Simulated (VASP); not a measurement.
# Ti3S in VASP: further runs

Runs on Ti3S. Level: PBE. Tasks: relaxation of the atoms.

Everything below comes from runs of VASP 6.6.1. Logs are shortened: lines on timing, memory, paths and dates and some standing lists are left out, and cuts for length are marked.

## Step 1: The cell of the first run

The cell holds a slab with vacuum, 4 atoms: a = 2.908 Å, b = 2.908 Å, c = 19.994 Å, α = 90.00°, β = 90.00°, γ = 120.00°.

## Step 2: Relaxation of the atoms, PBE

The input, INCAR:

```
SYSTEM = Ti3S
PREC = Accurate
ENCUT = 450
EDIFF = 1E-7
ISMEAR = 0
SIGMA = 0.1
LREAL = .FALSE.
LASPH = .TRUE.
NELM = 120
ALGO = Normal
ISIF = 2
LWAVE = .FALSE.
LCHARG = .FALSE.
LDIPOL = .TRUE.
IDIPOL = 3
DIPOL = 0.5 0.5 0.360
GGA = PE
IBRION = 2
NSW = 36
EDIFFG = -0.025
GGA_COMPAT = .FALSE.
NELMIN = 4
NELMDL = -8
```

The input, KPOINTS:

```
Automatic mesh
0
G
  9 9 1
  0 0 0
```

The input, POSCAR:

```
Ti3S
1.0
    2.9075446924      0.0000000000      0.0000000000
   -1.4537723462      2.5180075663      0.0000000000
    0.0000000000      0.0000000000     19.9935258682
Ti S
3 1
Selective dynamics
Direct
    0.6666666667      0.3333333333      0.2000647623  F F F
    0.3333333333      0.6666666667      0.3124429313  F F F
    0.0000000000      0.0000000000      0.4248138084  F F F
    0.6666666667      0.3333333333      0.5028390657  F F T
```

Potentials or basis: VASP PAW PBE potentials, release 64 (Ti_sv, S).

The run is started by

```sh
cat potpaw_PBE.64/Ti_sv/POTCAR potpaw_PBE.64/S/POTCAR > POTCAR
mpirun -np 1 vasp_std > vasp.out
```

OUTCAR:

```text
SYSTEM = Ti3S
   PREC = Accurate
   ENCUT = 450
   EDIFF = 1E-7
   ISMEAR = 0
   LREAL = .FALSE.
   LASPH = .TRUE.
   NELM = 120
   ISIF = 2
   GGA = PE
   IBRION = 2
   NSW = 36
   EDIFFG = -0.025
   NELMIN = 4
   NELMDL = -8

 ion  position               nearest neighbor table
   1  0.667  0.333  0.200-   2 2.80   2 2.80   2 2.80
   2  0.333  0.667  0.312-   3 2.80   3 2.80   3 2.80   1 2.80   1 2.80   1 2.80
   3  0.000  0.000  0.425-   4 2.29   4 2.29   4 2.29   2 2.80   2 2.80   2 2.80
   4  0.667  0.333  0.503-   3 2.29   3 2.29   3 2.29

  LATTYP: Found a hexagonal cell.
 ALAT       =     2.9075446924
 C/A-ratio  =     6.8764294219

  Lattice vectors:

 A1 = (   2.9075446924,   0.0000000000,   0.0000000000)
 A2 = (  -1.4537723462,   2.5180075663,   0.0000000000)
 A3 = (   0.0000000000,   0.0000000000,  19.9935258682)

Analysis of symmetry for initial positions (statically):
=====================================================================
 Subroutine PRICEL returns:
 Original cell was already a primitive cell.

 Routine SETGRP: Setting up the symmetry group for a
 hexagonal supercell.

 Subroutine GETGRP returns: Found  6 space group operations
 (whereof  6 operations were pure point group operations)
 out of a pool of 24 trial point group operations.

The static configuration has the point symmetry C_3v.

Analysis of symmetry for dynamics (positions and initial velocities):
=====================================================================
 Subroutine PRICEL returns:
 Original cell was already a primitive cell.

 Routine SETGRP: Setting up the symmetry group for a
 hexagonal supercell.

 Subroutine GETGRP returns: Found  6 space group operations
 (whereof  6 operations were pure point group operations)
 out of a pool of 24 trial point group operations.

The dynamic configuration has the point symmetry C_3v.

Analysis of constrained symmetry for selective dynamics:
=====================================================================
 Subroutine PRICEL returns:
[... 121 lines left out ...]
  volume/ion in A,a.u.               =      36.59       246.95
  Fermi-wavevector in a.u.,A,eV,Ry     =   1.079776  2.040481 15.863252  1.165916
  Thomas-Fermi vector in A             =   2.215750
   LORBIT       =      0    0 simple, 1 ext, 2 COOP (PROOUT), +10 PAW based schemes
   GGA     = PE    functional components
   LHFCALC =     F    Hartree Fock is set to
   AEXX    =    0.0000 exact exchange contribution
   IVDW    =     0    specifies the selected vdW correction
   LEPSILON=     F    determine dielectric tensor
   LRPA    =     F    only Hartree local field effects (RPA)
 conjugate gradient relaxation of ions
 non-spin polarized calculation
 Gauss-broadening in eV      SIGMA  =   0.10
  energy-cutoff  :      450.00
  volume of cell :      146.38
 maximum number of plane-waves:      3219
 NGX is ok and might be reduce to    20
   NGX =  9   NGY =  9   NGZ = 69

--------------------------------------- Ionic step        1  -------------------------------------------

 number of electron      42.0000000 magnetization

 Free energy of the ion-electron system (eV)
  ---------------------------------------------------
  ext. energy  EPLUGINS =         0.00000000
  ---------------------------------------------------
  free energy    TOTEN  =       -27.55230233 eV

  energy without entropy =      -27.50707933  energy(sigma->0) =      -27.52969083

------------------------ aborting loop because EDIFF is reached ----------------------------------------

  FORCE on cell =-STRESS in cart. coord.  units (eV):
  Direction    XX          YY          ZZ          XY          YZ          ZX
  --------------------------------------------------------------------------------------
  -------------------------------------------------------------------------------------
  Total        6.4315740      6.4315740      2.3409824      0.0000000      0.0000000      0.0000000
  in kB       70.3971427     70.3971427     25.6233500      0.0000000      0.0000000      0.0000000
  external PRESSURE =      55.4725451 kB  Pullay stress =       0.0000000 kB
[... 95 lines left out ...]
  FREE ENERGIE OF THE ION-ELECTRON SYSTEM (eV)
  ---------------------------------------------------
  free  energy   TOTEN  =       -27.6354677655 eV

  energy  without entropy=      -27.6010437958  energy(sigma->0) =      -27.61825578

 dipolmoment           0.000000      0.000000     -0.006221 electrons x Angstroem

--------------------------------------- Ionic step        4  -------------------------------------------

 number of electron      41.9999999 magnetization

------------------------ aborting loop because EDIFF is reached ----------------------------------------
[... 33 lines left out ...]
--------------------------------------- Ionic step        5  -------------------------------------------

 number of electron      41.9999999 magnetization

 dipolmoment           0.000000      0.000000      0.052392 electrons x Angstroem

 Free energy of the ion-electron system (eV)
  ---------------------------------------------------
  ext. energy  EPLUGINS =         0.00000000
  ---------------------------------------------------
  free energy    TOTEN  =       -27.63821972 eV

  energy without entropy =      -27.60785573  energy(sigma->0) =      -27.62303772

 E-fermi :   0.8622     XC(G=0):  -5.9121

 val. band max:        0.8330299931   @ k =   0.0000   0.0000   0.0000
 cond. band min:       0.8809526196   @ k =   0.3333   0.3333   0.0000
 fundamental gap:      0.0479226265
 Fermi energy:         0.8622363045

 k-point     1 :       0.0000    0.0000    0.0000
  band No.  band energies     occupation
      1     -55.9392      2.00000
      2     -55.5422      2.00000
      3     -55.4093      2.00000
      4     -32.3249      2.00000
      5     -31.9070      2.00000
      6     -31.9009      2.00000
[... 325 lines left out ...]
     24       1.2249      0.00000
     25       2.9502      0.00000

------------------------ aborting loop because EDIFF is reached ----------------------------------------

 vacuum level on the upper side and lower side of the slab       (xc-potential included)         0.497        -0.815

  FORCE on cell =-STRESS in cart. coord.  units (eV):
  Direction    XX          YY          ZZ          XY          YZ          ZX
  --------------------------------------------------------------------------------------
  -------------------------------------------------------------------------------------
  Total        3.0356164      3.0356164      0.8253936      0.0000000      0.0000000     -0.0000000
  in kB       33.2265042     33.2265042      9.0343905      0.0000000      0.0000000     -0.0000000
  external PRESSURE =      25.1624663 kB  Pullay stress =       0.0000000 kB
[... 19 lines left out ...]
  FREE ENERGIE OF THE ION-ELECTRON SYSTEM (eV)
  ---------------------------------------------------
  free  energy   TOTEN  =       -27.6382197179 eV

  energy  without entropy=      -27.6078557270  energy(sigma->0) =      -27.62303772

 reached required accuracy - stopping structural energy minimisation

 vacuum level on the upper side and lower side of the slab         6.573         5.214
```

OSZICAR:

```text
N       E                     dE             d eps       ncg     rms          rms(c)
DAV:   1     0.471134794774E+03    0.47113E+03   -0.21850E+04   680   0.156E+03
DAV:   2     0.353524598695E+02   -0.43578E+03   -0.43217E+03   649   0.486E+02
DAV:   3    -0.234558800525E+02   -0.58808E+02   -0.58084E+02  1094   0.152E+02
DAV:   4    -0.320419056981E+02   -0.85860E+01   -0.85633E+01   936   0.494E+01
[... 112 lines left out ...]
DAV:  13    -0.276382192123E+02   -0.24327E-06   -0.62806E-08   394   0.237E-03    0.161E-03
DAV:  14    -0.276382194111E+02   -0.19881E-06   -0.51322E-08   393   0.158E-03    0.995E-04
DAV:  15    -0.276382195311E+02   -0.12002E-06   -0.24700E-08   369   0.113E-03    0.795E-04
DAV:  16    -0.276382196938E+02   -0.16264E-06   -0.37770E-08   378   0.101E-03    0.481E-04
DAV:  17    -0.276382197179E+02   -0.24089E-07   -0.80002E-09   337   0.686E-04
   5 F= -.27638220E+02 E0= -.27623038E+02  d E =-.859174E-01
```

It took 4.8 min on 1 thread of Oxide Virtual Turin-like, shared host; peak memory 0.2 GiB.

Results:

```yaml
Free_energy: -27.6382 eV
Energy_gained_by_relaxing: 21.5 meV/atom
Ionic_steps: 5
Band_gap_on_the_k_mesh: zero (bands 21 and 22 overlap by 0.92 eV)
```

Step by step:
```csv
step,energy change (eV),largest force on free atoms (eV/Å),pressure (GPa)
1,0.0000,0.8044,5.55
2,-0.0267,0.6508,4.84
3,-0.0832,0.1896,2.91
4,-0.0846,0.1398,2.24
5,-0.0859,0.0073,2.52
```

Final structure:
```xyz
4
Lattice="2.9075 0.0000 0.0000 -1.4538 2.5180 0.0000 0.0000 0.0000 19.9935" Properties=species:S:1:pos:R:3 pbc="T T T"
Ti    1.4538    0.8393    4.0000
Ti    0.0000    1.6787    6.2468
Ti    0.0000    0.0000    8.4935
S     1.4538    0.8393   10.2363
```

## Step 3: Relaxation of the atoms, PBE

The input, INCAR:

```
PREC = Accurate
ENCUT = 450
EDIFF = 1E-7
ISMEAR = 0
SIGMA = 0.1
LREAL = False
LASPH = True
NELM = 120
ALGO = Normal
ISIF = 2
LWAVE = False
LCHARG = False
LDIPOL = True
IDIPOL = 3
DIPOL = 0.5 0.5 0.374
GGA = PE
IBRION = 2
NSW = 36
EDIFFG = -0.025
GGA_COMPAT = False
NELMIN = 4
NELMDL = -8
```

The input, KPOINTS:

```
regular mesh
0
Gamma
  9 9 1
```

Edit POSCAR of step 2 so:

```diff
@@ -12,2 +12,2 @@
     0.0000000000      0.0000000000      0.4248138084  F F F
-    0.6666666667      0.3333333333      0.5028390657  F F T
+    0.0000000000      0.0000000000      0.5578568754  F F T
```

Potentials or basis: VASP PAW PBE potentials, release 64 (Ti_sv, S).

The run is started by

```sh
cat potpaw_PBE.64/Ti_sv/POTCAR potpaw_PBE.64/S/POTCAR > POTCAR
mpirun -np 1 vasp_std > vasp.out
```

OUTCAR:

```text
PREC = Accurate
   ENCUT = 450
   EDIFF = 1E-7
   ISMEAR = 0
   LREAL = False
   LASPH = True
   NELM = 120
   ISIF = 2
   GGA = PE
   IBRION = 2
   NSW = 36
   EDIFFG = -0.025
   NELMIN = 4
   NELMDL = -8

 ion  position               nearest neighbor table
   1  0.667  0.333  0.200-   2 2.80   2 2.80   2 2.80
   2  0.333  0.667  0.312-   3 2.80   3 2.80   3 2.80   1 2.80   1 2.80   1 2.80
   3  0.000  0.000  0.425-   4 2.66   2 2.80   2 2.80   2 2.80
   4  0.000  0.000  0.558-   3 2.66

  LATTYP: Found a hexagonal cell.
 ALAT       =     2.9075446924
 C/A-ratio  =     6.8764294219

  Lattice vectors:

 A1 = (   2.9075446924,   0.0000000000,   0.0000000000)
 A2 = (  -1.4537723462,   2.5180075663,   0.0000000000)
 A3 = (   0.0000000000,   0.0000000000,  19.9935258682)

[... 496 lines left out ...]

  energy without entropy =      -26.25344688  energy(sigma->0) =      -26.26702712

 E-fermi :   1.1336     XC(G=0):  -6.0721

 val. band max:        1.0721678581   @ k =   0.3333   0.2222   0.0000
 cond. band min:       1.1799711654   @ k =   0.3333   0.0000   0.0000
 fundamental gap:      0.1078033072
 Fermi energy:         1.1336340263

 k-point     1 :       0.0000    0.0000    0.0000
  band No.  band energies     occupation
      1     -55.7201      2.00000
      2     -55.6631      2.00000
      3     -55.4137      2.00000
      4     -32.1887      2.00000
      5     -31.9802      2.00000
      6     -31.6711      2.00000
[... 325 lines left out ...]
     24       1.4025      0.00014
     25       1.7110      0.00000

------------------------ aborting loop because EDIFF is reached ----------------------------------------

 vacuum level on the upper side and lower side of the slab       (xc-potential included)         0.319        -0.763

  FORCE on cell =-STRESS in cart. coord.  units (eV):
  Direction    XX          YY          ZZ          XY          YZ          ZX
  --------------------------------------------------------------------------------------
  -------------------------------------------------------------------------------------
  Total        1.0990714      1.0990714      0.7433804      0.0000000      0.0000000      0.0000000
  in kB       12.0299461     12.0299461      8.1367111      0.0000000      0.0000000      0.0000000
  external PRESSURE =      10.7322011 kB  Pullay stress =       0.0000000 kB
[... 19 lines left out ...]
  FREE ENERGIE OF THE ION-ELECTRON SYSTEM (eV)
  ---------------------------------------------------
  free  energy   TOTEN  =       -26.2806073590 eV

  energy  without entropy=      -26.2534468764  energy(sigma->0) =      -26.26702712

 reached required accuracy - stopping structural energy minimisation

 vacuum level on the upper side and lower side of the slab         6.470         5.353
```

OSZICAR:

```text
N       E                     dE             d eps       ncg     rms          rms(c)
DAV:   1     0.453752875669E+03    0.45375E+03   -0.21668E+04   680   0.156E+03
DAV:   2     0.357182467816E+02   -0.41803E+03   -0.41479E+03   638   0.480E+02
DAV:   3    -0.201091961722E+02   -0.55827E+02   -0.54874E+02  1080   0.147E+02
DAV:   4    -0.294869389042E+02   -0.93777E+01   -0.93101E+01   960   0.501E+01
[... 190 lines left out ...]
DAV:   5    -0.262806074894E+02    0.58307E-04   -0.43583E-04   984   0.150E-01    0.126E-02
DAV:   6    -0.262806077336E+02   -0.24422E-06   -0.15984E-05   861   0.328E-02    0.608E-03
DAV:   7    -0.262806077926E+02   -0.58953E-07   -0.85632E-06   870   0.233E-02    0.481E-03
DAV:   8    -0.262806074075E+02    0.38506E-06   -0.39217E-06   783   0.124E-02    0.154E-03
DAV:   9    -0.262806073590E+02    0.48461E-07   -0.25741E-07   544   0.451E-03
   9 F= -.26280607E+02 E0= -.26267027E+02  d E =-.752063E-04
```

CONTCAR:

```text
Ti3S
   1.00000000000000
     2.9075446924000001    0.0000000000000000    0.0000000000000000
    -1.4537723462000001    2.5180075663000001    0.0000000000000000
     0.0000000000000000    0.0000000000000000   19.9935258681999990
  Ti              S
     3     1
Selective dynamics
Direct
     0.6666666667000030    0.3333333332999970    0.2000647623000020   F   F   F
     0.3333333332999970    0.6666666667000030    0.3124429312999979   F   F   F
     0.0000000000000000    0.0000000000000000    0.4248138084000033   F   F   F
     0.0000000000000000    0.0000000000000000    0.5377097485859148   F   F   T

  0.00000000E+00  0.00000000E+00  0.00000000E+00
  0.00000000E+00  0.00000000E+00  0.00000000E+00
  0.00000000E+00  0.00000000E+00  0.00000000E+00
  0.00000000E+00  0.00000000E+00  0.00000000E+00
```

It took 12 min on 1 thread of Oxide Virtual Turin-like, shared host; peak memory 0.2 GiB.

Results:

* Free energy: -26.2806 eV
* Energy gained by relaxing: 94.9 meV/atom
* Ionic steps: 9
* Band gap on the k mesh: zero (bands 21 and 22 overlap by 1.06 eV)

Step by step:
| step | energy change (eV) | largest force on free atoms (eV/Å) | pressure (GPa) |
| --- | --- | --- | --- |
| 1 | 0.0000 | 1.4788 | -1.62 |
| 2 | -0.1008 | 1.3447 | -1.35 |
| 3 | -0.3327 | 0.7279 | -0.06 |
| 4 | 0.3286 | 5.7869 | 6.57 |
| 5 | -0.3619 | 0.4828 | 0.36 |
| 6 | -0.3782 | 0.1645 | 1.27 |
| 7 | -0.3796 | 0.0328 | 1.02 |
| 8 | -0.3796 | 0.0344 | 1.11 |
| 9 | -0.3796 | 0.0073 | 1.07 |

Final structure:
```
Ti S
1.0
     2.90754    0.00000    0.00000
    -1.45377    2.51801    0.00000
     0.00000    0.00000   19.99353
Ti S
3 1
Direct
  0.66667 0.33333 0.20006
  0.33333 0.66667 0.31244
  0.00000 0.00000 0.42481
  0.00000 0.00000 0.53771
```

The gap in the log of VASP goes by the Fermi energy; the results here count the filled bands.